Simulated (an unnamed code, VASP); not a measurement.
Tl: VASP beside the unnamed code

File INCAR:

```
SYSTEM = Tl
ALGO = Normal
DIPOL = 0.5 0.5 0.500
EDIFF = 1E-6
ENCUT = 520
GGA = PE
IDIPOL = 3
ISIF = 2
ISMEAR = 0
LASPH = .TRUE.
LCHARG = .FALSE.
LDIPOL = .TRUE.
LREAL = .FALSE.
LWAVE = .FALSE.
NBANDS = 40
NELM = 100
PREC = Accurate
SIGMA = 0.1
```

KPOINTS

```
k-points
0
G
  12 12 1
  0 0 0
```

The input POSCAR:

```
Tl
1.0
    3.6124296590      0.0000000000      0.0000000000
   -1.8062148295      3.1284558541      0.0000000000
    0.0000000000      0.0000000000     26.1305357194
Tl
5
Direct
    0.3333333333      0.6666666667      0.2870205219
    0.6666666667      0.3333333333      0.3935102610
    0.3333333333      0.6666666667      0.5000000000
    0.6666666667      0.3333333333      0.6064897390
    0.3333333333      0.6666666667      0.7129794781
```

Input for the unnamed code:

```yaml
crystal:
  lattice:
    - [3.612429659, 0.0, 0.0]
    - [-1.8062148295, 3.1284558541, 0.0]
    - [0.0, 0.0, 26.1305357194]
  atoms:
    - { symbol: Tl, position: [0.3333333333, 0.6666666667, 0.2870205219] }
    - { symbol: Tl, position: [0.6666666667, 0.3333333333, 0.393510261] }
    - { symbol: Tl, position: [0.3333333333, 0.6666666667, 0.5] }
    - { symbol: Tl, position: [0.6666666667, 0.3333333333, 0.606489739] }
    - { symbol: Tl, position: [0.3333333333, 0.6666666667, 0.7129794781] }
basis:
  ecutwfc: 420
kpoints:
  mp_grid: { grid: [12, 12, 1] }
hamiltonian:
  xc: pbe
scf:
  occupations: { method: gaussian, width: 0.1 }
output:
  forces: true
  eigenvalues: true
  write_density: true
  write_potential: true
  elf: true
  volumetric_format: npy
efield:
  axis: 3
  dipole_correction: true
  ramp_width: 0.04
```

Alike in both runs: task single point; functional PBE; k mesh 12 × 12 × 1; occupations gaussian, width 0.1 eV; no spin polarisation.

|  | VASP | unnamed code |
| --- | --- | --- |
| version | VASP 6.6.1 | unnamed code |
| potentials or method | VASP PAW PBE potentials, release 64 (Tl_d) | scalar-relativistic, plane waves, PAW |
| plane-wave cutoff (eV) | 520 | 420 |
| valence electrons in the cell | 65 | 65 |

|  | VASP | unnamed code | unnamed code less VASP |
| --- | --- | --- | --- |
| gap on the k mesh at the Fermi level (eV) | none | none | - |
| rms of the force components (eV/Å) | 0.025 | 0.025 | +0.0002 |

Atom by atom the forces differ by 0.000 eV/Å (rms over components). A gap of «none» marks a metal or a gap that the smearing closes. The unnamed code's warnings: xc potential rough in thin density.

Neither program's run includes spin-orbit coupling.

Time and hardware:

- unnamed code: 11 s of wall time on 2 threads of an Arm Neoverse V1, started by `dft run input.yaml --threads 2 --pin off --max-ram 5632MiB --backend cpu --events-out ev --progress --plain --runs-dir out`.

Each time is that of a single run on a host shared with other jobs, which can slow it. A time includes anything else that the run computed. The unnamed code was a development build. These times show the scale of the cost.
